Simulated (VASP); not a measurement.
# AcMnSi (P-6m2) in VASP: notebook, part 2 of 3

VASP 6.6.1. The steps go on from the part before.

**3. Single point, PBE, collinear spin, ferromagnetic start**

This run uses another cell than the first one, of 24.75 Å³/atom.

File INCAR:

```
SYSTEM = AcMnSi
PREC = Accurate ; ENCUT = 520
EDIFF = 1E-7 ; ISMEAR = 0
SIGMA = 0.05 ; LREAL = .False.
LASPH = .True. ; NELM = 150
ALGO = Normal ; ISIF = 2
LWAVE = .False. ; LCHARG = .False.
ISPIN = 2 ; MAGMOM = 0 3.7 0
LORBIT = 11 ; LMAXMIX = 6
GGA = PE ; NBANDS = 25
```

File KPOINTS:

```
regular mesh
0
Gamma
  10 10 8
  0 0 0
```

File POSCAR:

```
AcMnSi
1.0
    4.3543973354     -0.0000000001      0.0000000000
   -2.1771986677      3.7710187107      0.0000000000
    0.0000000000      0.0000000000      4.5216809279
Ac Mn Si
1 1 1
Direct
    0.0000000000      0.0000000000      0.0000000000
    0.6666666667      0.3333333333      0.5000000000
    0.3333333333      0.6666666667      0.5000000000
```

Potentials or basis: VASP PAW PBE potentials, release 64 (Ac, Mn_pv, Si).

Command:

```bash
cat potpaw_PBE.64/Ac/POTCAR potpaw_PBE.64/Mn_pv/POTCAR potpaw_PBE.64/Si/POTCAR > POTCAR
mpirun -np 1 vasp_std > vasp.out
```

OUTCAR:

```text
SYSTEM = AcMnSi
   PREC = Accurate
   ENCUT = 520
   EDIFF = 1E-7
   ISMEAR = 0
   LREAL = .False.
   LASPH = .True.
   NELM = 150
   ISIF = 2
   ISPIN = 2
   LORBIT = 11
   GGA = PE

 ion  position               nearest neighbor table
   1  0.000  0.000  0.000-   2 3.38   3 3.38   2 3.38   3 3.38   2 3.38   2 3.38   3 3.38   3 3.38
                             2 3.38   2 3.38   3 3.38   3 3.38
   2  0.667  0.333  0.500-   3 2.51   3 2.51   3 2.51   1 3.38   1 3.38   1 3.38   1 3.38   1 3.38
                             1 3.38
   3  0.333  0.667  0.500-   2 2.51   2 2.51   2 2.51   1 3.38   1 3.38   1 3.38   1 3.38   1 3.38
                             1 3.38

  LATTYP: Found a hexagonal cell.
 ALAT       =     4.3543973354
 C/A-ratio  =     1.0384171631

  Lattice vectors:

 A1 = (   4.3543973354,  -0.0000000001,   0.0000000000)
 A2 = (  -2.1771986677,   3.7710187107,   0.0000000000)
 A3 = (   0.0000000000,   0.0000000000,   4.5216809279)

Analysis of symmetry for initial positions (statically):
=====================================================================
 Subroutine PRICEL returns:
 Original cell was already a primitive cell.

 Routine SETGRP: Setting up the symmetry group for a
 hexagonal supercell.

 Subroutine GETGRP returns: Found 12 space group operations
 (whereof 12 operations were pure point group operations)
 out of a pool of 24 trial point group operations.

The static configuration has the point symmetry D_3h.

Analysis of symmetry for dynamics (positions and initial velocities):
=====================================================================
 Subroutine PRICEL returns:
 Original cell was already a primitive cell.

 Routine SETGRP: Setting up the symmetry group for a
 hexagonal supercell.

 Subroutine GETGRP returns: Found 12 space group operations
 (whereof 12 operations were pure point group operations)
 out of a pool of 24 trial point group operations.

The dynamic configuration has the point symmetry D_3h.

Analysis of structural, dynamic, and magnetic symmetry:
=====================================================================
 Subroutine PRICEL returns:
 Original cell was already a primitive cell.

 Routine SETGRP: Setting up the symmetry group for a
 hexagonal supercell.

 Subroutine GETGRP returns: Found 12 space group operations
 (whereof 12 operations were pure point group operations)
 out of a pool of 24 trial point group operations.

The overall configuration has the point symmetry D_3h.

 Subroutine INISYM returns: Found 12 space group operations
 (whereof 12 operations are pure point group operations),
 and found     1 'primitive' translations

----------------------------------------------------------------------------------------

                                     Primitive cell

  volume of cell :      74.2483

  direct lattice vectors                    reciprocal lattice vectors
     4.354397335 -0.000000000  0.000000000     0.229652906  0.132590167  0.000000000
    -2.177198668  3.771018711  0.000000000     0.000000000  0.265180334  0.000000000
[... 77 lines left out ...]
 SYSTEM =  AcMnSi
   PREC   = accura    normal or accurate (medium, high low for compatibility)
   ISTART =      0    job   : 0-new  1-cont  2-samecut
   ICHARG =      2    charge: 1-file 2-atom 10-const
   ISPIN  =      2    spin polarized calculation?
   LNONCOLLINEAR =      F non collinear calculations
   LSORBIT =      F    spin-orbit coupling
   LASPH  =      T    aspherical Exc in radial PAW
   ENCUT  =  520.0 eV  38.22 Ry    6.18 a.u.   8.10  8.10  8.41*2*pi/ulx,y,z
   NELM   =    150;   NELMIN=  2; NELMDL= -5     # of ELM steps
   EDIFF  = 0.1E-06   stopping-criterion for ELM
   LREAL  =      F    real-space projection
   EDIFFG = 0.1E-05   stopping-criterion for IOM
   NSW    =      0    number of steps for IOM
   IBRION =     -1    ionic relax: 0-MD 1-quasi-New 2-CG
   NFREE  =      0    steps in history (QN), initial steepest desc. (CG)
   ISIF   =      2    stress and relaxation
   ISYM   =      2    0-nonsym 1-usesym 2-fastsym
   POTIM  = 0.5000    time-step for ionic-motion
   TEBEG  =    0.0;   TEEND  =   0.0 temperature during run
   PSTRESS=    0.0 pullay stress
   NELECT =      28.0000    total number of electrons
   NUPDOWN=      -1.0000    fix difference up-down
   EMIN   =  10.00;   EMAX   =-10.00  energy-range for DOS
[... 5 lines left out ...]
     AMIX     =   0.40;   BMIX     =  1.00
     AMIX_MAG =   1.60;   BMIX_MAG =  1.00
  volume/ion in A,a.u.               =      24.75       167.02
  Fermi-wavevector in a.u.,A,eV,Ry     =   1.182765  2.235103 19.033653  1.398934
  Thomas-Fermi vector in A             =   2.319013
   LORBIT       =     11    0 simple, 1 ext, 2 COOP (PROOUT), +10 PAW based schemes
   GGA     = PE    functional components
   LHFCALC =     F    Hartree Fock is set to
   AEXX    =    0.0000 exact exchange contribution
   IVDW    =     0    specifies the selected vdW correction
   LEPSILON=     F    determine dielectric tensor
   LRPA    =     F    only Hartree local field effects (RPA)
 spin polarized calculation
 Gauss-broadening in eV      SIGMA  =   0.05
  energy-cutoff  :      520.00
  volume of cell :       74.25
 maximum number of plane-waves:      2014
   NGX = 17   NGY = 17   NGZ = 17

 number of electron      27.9999998 magnetization       3.6682452

 Free energy of the ion-electron system (eV)
  ---------------------------------------------------
  ext. energy  EPLUGINS =         0.00000000
  ---------------------------------------------------
  free energy    TOTEN  =       -19.30134274 eV

  energy without entropy =      -19.29612838  energy(sigma->0) =      -19.29873556

 E-fermi :   6.8263     XC(G=0): -10.2679

 val. band max:        6.8203753580   @ k =   0.4000   0.1000   0.2500
 cond. band min:       6.8271029817   @ k =   0.4000   0.2000   0.2500
 fundamental gap:      0.0067276237
 Fermi energy:         6.8262518503

 spin component 1

 k-point     1 :       0.0000    0.0000    0.0000
  band No.  band energies     occupation
      1     -43.1437      1.00000
      2     -43.0884      1.00000
      3     -43.0884      1.00000
      4     -28.1721      1.00000
      5      -7.9592      1.00000
      6      -7.7598      1.00000
[... 661 lines left out ...]
     24      12.4397      0.00000
     25      12.6052      0.00000

 [... further k-points ...]

 spin component 2

 k-point     1 :       0.0000    0.0000    0.0000
  band No.  band energies     occupation
      1     -39.4571      1.00000
      2     -39.4571      1.00000
      3     -39.4436      1.00000
      4     -28.1785      1.00000
      5      -7.9470      1.00000
      6      -7.7892      1.00000
[... 661 lines left out ...]
     24      12.5703      0.00000
     25      12.6008      0.00000

 [... further k-points ...]

------------------------ aborting loop because EDIFF is reached ----------------------------------------

  FORCE on cell =-STRESS in cart. coord.  units (eV):
  Direction    XX          YY          ZZ          XY          YZ          ZX
  --------------------------------------------------------------------------------------
  -------------------------------------------------------------------------------------
  Total        0.0491298      0.0491298      0.0260996     -0.0000000     -0.0000000      0.0000000
  in kB        1.0601550      1.0601550      0.5631928     -0.0000000     -0.0000000      0.0000000
  external PRESSURE =       0.8945009 kB  Pullay stress =       0.0000000 kB

 VOLUME and BASIS-vectors are now :
 -----------------------------------------------------------------------------
  energy-cutoff  :      520.00
  volume of cell :       74.25
      direct lattice vectors                 reciprocal lattice vectors
     4.354397335 -0.000000000  0.000000000     0.229652906  0.132590167  0.000000000
    -2.177198668  3.771018711  0.000000000     0.000000000  0.265180334  0.000000000
     0.000000000  0.000000000  4.521680928     0.000000000  0.000000000  0.221156693

 POSITION                                       TOTAL-FORCE (eV/Angst)
 -----------------------------------------------------------------------------------
      0.00000      0.00000      0.00000        -0.000000      0.000000      0.000000
      2.17720      1.25701      2.26084         0.000000      0.000000      0.000000
     -0.00000      2.51401      2.26084         0.000000     -0.000000      0.000000
 -----------------------------------------------------------------------------------
    total drift:                               -0.000000      0.000000      0.000000

  FREE ENERGIE OF THE ION-ELECTRON SYSTEM (eV)
  ---------------------------------------------------
  free  energy   TOTEN  =       -19.3013427449 eV

  energy  without entropy=      -19.2961283813  energy(sigma->0) =      -19.29873556

 total charge

# of ion       s       p       d       f       tot
--------------------------------------------------
    1        2.073   5.555   0.567   0.076   8.271
    2        0.348   6.224   4.978   0.000  11.551
    3        0.764   0.908   0.000   0.000   1.672
--------------------------------------------------
tot          3.185  12.687   5.545   0.076  21.494

 magnetization (x)

# of ion       s       p       d       f       tot
--------------------------------------------------
    1       -0.006   0.010  -0.032   0.008  -0.020
    2        0.046   0.053   3.422   0.000   3.520
    3       -0.006  -0.024   0.000   0.000  -0.029
--------------------------------------------------
tot          0.034   0.038   3.390   0.008   3.470
```

stdout:

```text
POSCAR found type information on POSCAR AcMnSi
 POSCAR found :  3 types and       3 ions
 scaLAPACK will be used
 LDA part: xc-table for (Slater+PW92), standard interpolation
 POSCAR, INCAR and KPOINTS ok, starting setup
 FFT: planning ... GRIDC
 FFT: planning ... GRID_SOFT
 FFT: planning ... GRID
 WAVECAR not read
 entering main loop
```

Wall time 2.7 min (1 thread of AMD EPYC 9R45 (Zen 5), shared host); peak memory 0.35 GiB.

Results:

```
Free energy                                           : -19.3013 eV
Pressure                                              : 0.1 GPa
Net moment                                            : 3.67 μB per cell
Site moments                                          : Ac -0.02; Mn +3.52; Si -0.03 μB
Valence electrons inside the program's atomic spheres : Ac 8.27; Mn 11.55; Si 1.67
```

Levels at points of the mesh, in eV from the Fermi level:
Spin up:
| k point | band 14 | band 15 | band 16 | band 17 | band 18 | band 19 |
| --- | --- | --- | --- | --- | --- | --- |
| (0.00, 0.00, 0.00) | -0.31 | 0.11 | 0.11 | 0.23 | 1.72 | 3.70 |
| (0.50, 0.00, 0.00) | -2.56 | -0.64 | -0.46 | 0.30 | 2.40 | 3.47 |
| (0.00, 0.00, 0.50) | -2.20 | 1.16 | 1.16 | 1.95 | 1.95 | 2.23 |
| (0.50, 0.00, 0.50) | -2.19 | -1.67 | -1.08 | 0.35 | 2.97 | 4.61 |
Spin down:
| k point | band 8 | band 9 | band 10 | band 11 | band 12 | band 13 | band 14 | band 15 | band 16 | band 17 |
| --- | --- | --- | --- | --- | --- | --- | --- | --- | --- | --- |
| (0.00, 0.00, 0.00) | -8.54 | -1.99 | -1.94 | -1.94 | -0.11 | 0.43 | 0.43 | 0.94 | 1.22 | 1.22 |
| (0.50, 0.00, 0.00) | -7.00 | -4.04 | -1.70 | -1.43 | -1.05 | 0.01 | 0.05 | 0.99 | 1.31 | 1.65 |
| (0.00, 0.00, 0.50) | -7.13 | -3.89 | -2.01 | -2.01 | -0.20 | -0.20 | 0.49 | 1.95 | 1.95 | 2.17 |
| (0.50, 0.00, 0.50) | -7.29 | -2.88 | -2.44 | -1.76 | 0.01 | 0.18 | 0.43 | 0.53 | 0.61 | 1.22 |

Caveat: spin-orbit coupling is left out, which moves the levels of the heavy elements.

**4. Single point, PBE, collinear spin, ferromagnetic start (25.00 Å³/atom)**

This run uses another cell than the first one, of 25.00 Å³/atom.

File INCAR:

```
ALGO = Normal
EDIFF = 1E-6
ENCUT = 520
GGA = PE
ISIF = 2
ISMEAR = 0
ISPIN = 2
LASPH = True
LCHARG = False
LMAXMIX = 6
LORBIT = 11
LREAL = False
LWAVE = False
MAGMOM = 0 3.73 0
NBANDS = 25
NELM = 150
PREC = Accurate
SIGMA = 0.05
```

File KPOINTS:

```
k-points
0
Gamma
  6 6 4
```

File POSCAR:

```
AcMnSi
1.0
    4.3524242351     -0.0000000001      0.0000000000
   -2.1762121175      3.7693099556      0.0000000000
    0.0000000000      0.0000000000      4.5723578294
Ac Mn Si
1 1 1
Direct
    0.0000000000      0.0000000000      0.0000000000
    0.6666666667      0.3333333333      0.5000000000
    0.3333333333      0.6666666667      0.5000000000
```

Command:

```bash
cat potpaw_PBE.64/Ac/POTCAR potpaw_PBE.64/Mn_pv/POTCAR potpaw_PBE.64/Si/POTCAR > POTCAR
mpirun -np 1 vasp_std > vasp.out
```

It took 60 s on 1 thread of AMD EPYC 9R45 (Zen 5), shared host; peak memory 0.23 GiB.

The run converged. Its results:

- Free energy: -19.2942 eV
- Pressure: -0.6 GPa
- Net moment: 3.53 μB per cell
- Site moments: Ac -0.04; Mn +3.48; Si -0.04 μB
- Valence electrons inside the program's atomic spheres: Ac 8.26; Mn 11.55; Si 1.67

Stress tensor (GPa, compression positive):
```
-0.59  0.00  0.00
 0.00 -0.59  0.00
 0.00  0.00 -0.70
```

Levels at points of the mesh, in eV from the Fermi level:
Spin up:
```tsv
k point	band 13	band 14	band 15	band 16	band 17	band 18	band 19	band 20
(0.00, 0.00, 0.00)	-2.64	-0.38	0.17	0.17	0.23	1.72	3.66	3.66
(0.50, 0.00, 0.00)	-2.61	-2.52	-0.67	-0.45	0.30	2.35	3.42	3.67
(0.00, 0.00, 0.50)	-2.72	-2.19	1.20	1.20	1.99	1.99	2.21	2.21
(0.50, 0.00, 0.50)	-2.39	-2.18	-1.61	-1.07	0.33	2.95	4.47	4.58
```
Spin down:
```csv
k point,band 10,band 11,band 12,band 13,band 14,band 15
"(0.00, 0.00, 0.00)",-1.93,-1.93,-0.21,0.42,0.42,0.94
"(0.50, 0.00, 0.00)",-1.76,-1.43,-1.06,-0.01,0.05,0.98
"(0.00, 0.00, 0.50)",-2.00,-2.00,-0.19,-0.19,0.46,1.95
"(0.50, 0.00, 0.50)",-2.46,-1.75,-0.02,0.12,0.44,0.52
```

Caveat: spin-orbit coupling is left out, which moves the levels of the heavy elements.

(Continued in part 3 of 3.)
